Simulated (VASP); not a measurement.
Set up this calculation in VASP 6.6.1, as the native input.

```yaml
Task: single point
Functional: PBE
Potentials_or_basis: VASP PAW PBE potentials, release 64 (Ni, Se, F)
Cutoff: 600 eV
k_mesh: 3 × 3 × 3
Occupations: gaussian, width 0.15 eV
Spin: collinear spin, ferromagnetic start
Starting_moments: "[2.0, 2.0, 0.0, 0.0, 0.0] μB"
Dipole_correction: no
Further_INCAR_settings: ALGO = Normal; EDIFF = 1e-06; NBANDS = 32
```

The structure of Ni2SeF2 lies in POSCAR:

```
Ni2SeF2
1.0
    4.1912873481      0.0000000000      0.0000000000
   -2.0956436741      3.6297613180      0.0000000000
    0.0000000000      0.0000000000      6.5604006166
Ni Se F
2 1 2
Direct
    0.3333333333      0.6666666667      0.1455894447
    0.6666666667      0.3333333333      0.1455894447
    0.0000000000      0.0000000000      0.1455275835
    0.0000000000      0.0000000000      0.4339814950
    0.0000000000      0.0000000000      0.8570797420
```

The cell was generated, and may not be a known phase.

One way to write it, as run:

INCAR

```
PREC = Accurate ; ENCUT = 600
EDIFF = 1E-6 ; ISMEAR = 0
SIGMA = 0.15 ; LREAL = False
LASPH = True ; NELM = 200
ALGO = Normal ; ISIF = 2
LWAVE = False ; LCHARG = False
ISPIN = 2 ; MAGMOM = 2 2 0 0 0
LORBIT = 11 ; LMAXMIX = 4
GGA = PE ; NBANDS = 32
GGA_COMPAT = False
```

KPOINTS

```
regular mesh
0
Gamma
  3 3 3
```

Potentials or basis: VASP PAW PBE potentials, release 64 (Ni, Se, F).

Launch:

```console
$ cat potpaw_PBE.64/Ni/POTCAR potpaw_PBE.64/Se/POTCAR potpaw_PBE.64/F/POTCAR > POTCAR
$ mpirun -np 1 vasp_std > vasp.out
```

Results of the run:

```
Pressure                                              : 0.4 GPa
Largest force                                         : 0.051 eV/Å
Net moment                                            : 1.56 μB per cell
Site moments                                          : Ni +0.71; Se +0.04; F +0.02 μB
Valence electrons inside the program's atomic spheres : Ni 9.21; Se 3.78; F 6.03
```

Caveat: the k points lie up to 0.58 Å⁻¹ apart.

Run time: 64 s on 1 thread of Intel(R) Xeon(R) Processor (Emerald Rapids), on a shared host, peak memory 0.31 GiB.
